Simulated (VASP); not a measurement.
The system is AsS5.

```
CELL_PARAMETERS angstrom
0.00000 4.05871 4.05871
4.05871 0.00000 4.05871
4.05871 4.05871 0.00000
ATOMIC_POSITIONS crystal
As 0.00000 0.00000 0.00000
S 0.37605 0.87186 0.37605
S 0.37605 0.37605 0.37605
S 0.75000 0.75000 0.75000
S 0.87186 0.37605 0.37605
S 0.37605 0.37605 0.87186
```

```yaml
Program: VASP 6.6.1
Task: relaxation of cell and atoms
Functional: PBE
Potentials_or_basis: VASP PAW PBE potentials, release 64 (As, S)
Cutoff: 500 eV
k_mesh: 4 × 4 × 4
Occupations: gaussian, width 0.1 eV
Spin: no spin polarisation
```

At the start: pressure -10.4 GPa; volume 22.29 Å³/atom.

**Question.** Where does the relaxation end?

**Answer.** Over 13 steps the energy falls by 258.9 meV/atom and the volume is 18.06 Å³/atom (-19.0 %); space group F-43m (No. 216, to 0.05 Å).

The path:
| step | energy change (eV) | largest force (eV/Å) | pressure (GPa) | volume (Å³) |
| --- | --- | --- | --- | --- |
| 1 | 0.0000 | 0.2284 | -10.35 | 133.72 |
| 2 | -1.1793 | 0.3153 | -2.29 | 107.74 |
| 3 | -1.2097 | 0.3368 | -0.15 | 104.13 |
| 4 | -1.2100 | 0.3404 | 0.20 | 103.58 |
| 5 | -1.2360 | 0.4196 | 0.24 | 103.49 |
| 6 | -1.3479 | 0.6621 | 0.59 | 103.21 |
| 7 | -1.4958 | 0.2476 | 3.68 | 102.65 |
| 8 | -1.4986 | 0.2239 | 2.40 | 102.81 |
| 9 | -1.5046 | 0.0463 | 2.89 | 102.74 |
| 10 | -1.5178 | 0.0645 | 2.68 | 103.53 |
| 11 | -1.5272 | 0.3032 | 2.38 | 105.03 |
| 12 | -1.5427 | 0.1895 | 1.49 | 106.15 |
| 13 | -1.5535 | 0.0158 | -0.11 | 108.36 |

Final structure:
```cif
data_structure
_symmetry_space_group_name_H-M 'P 1'
_symmetry_Int_Tables_number 1
_cell_length_a 5.3513
_cell_length_b 5.3513
_cell_length_c 5.3513
_cell_angle_alpha 60.000
_cell_angle_beta 60.000
_cell_angle_gamma 60.000
_cell_volume 108.36
loop_
_atom_site_label
_atom_site_type_symbol
_atom_site_fract_x
_atom_site_fract_y
_atom_site_fract_z
_atom_site_occupancy
As1 As 0.00000 0.00000 0.00000 1
S1 S 0.39078 0.82765 0.39078 1
S2 S 0.39078 0.39078 0.39078 1
S3 S 0.75000 0.75000 0.75000 1
S4 S 0.82765 0.39078 0.39078 1
S5 S 0.39078 0.39078 0.82765 1
```

Caveat: the volume moved by over 15 % at a fixed basis, so the end points are rough.

Timing: the PBE cell relaxation behind this (6 atoms in its input) needed 4.5 min of wall time on one MPI rank of Intel Xeon 6975P-C. The command was `mpirun -np 1 vasp_std > vasp.out`. The host was shared with other jobs.
